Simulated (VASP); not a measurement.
Input of a VASP 6.6.1 run:

INCAR

```
PREC = Accurate ; ENCUT = 700
EDIFF = 1E-6 ; ISMEAR = 0
SIGMA = 0.05 ; LREAL = False
LASPH = True ; NELM = 120
ALGO = Normal ; ISIF = 2
LWAVE = False ; LCHARG = False
GGA = PS ; NBANDS = 25
GGA_COMPAT = False
```

KPOINTS

```
Automatic mesh
0
Gamma
  9 9 6
```

The input POSCAR:

```
CdH2O2
1.0
    3.4627930753      0.0000000000      0.0000000000
   -1.7313965376      2.9988667712      0.0000000000
    0.0000000000      0.0000000000      4.5036899113
Cd H O
1 2 2
Direct
    0.0000000000      0.0000000000      0.0000000000
    0.6666666667      0.3333333333      0.5509607200
    0.3333333333      0.6666666667      0.4490392800
    0.6666666667      0.3333333333      0.7593720000
    0.3333333333      0.6666666667      0.2406280000
```

Potentials or basis: VASP PAW PBE potentials, release 64 (Cd_sv_GW, H, O).

The run is started by

```sh
$ cat potpaw_PBE.64/Cd_sv_GW/POTCAR potpaw_PBE.64/H/POTCAR potpaw_PBE.64/O/POTCAR > POTCAR
$ mpirun -np 1 vasp_std > vasp.out
```

(1) Predict the largest force.

(2) Estimate the band gap on the k mesh.

(3) What does it give for the pressure?

## Answers

(1) 2.231 eV/Å.

(2) 1.79 eV (least direct gap 2.17 eV).

(3) 8.1 GPa.

Caveat: the cell differs from its parent crystal (strain -0.015 along x and y, -0.030 along z); the stress differs along the axes, from 4 to 17 GPa; the PAW data sets were made with another functional, which shifts forces and pressure a little.

Time and hardware: the PBEsol single point behind this (5 atoms in its input) took 56 s on one MPI rank of Intel Xeon 6975P-C (Granite Rapids). The host was shared with other jobs, which can slow a run.
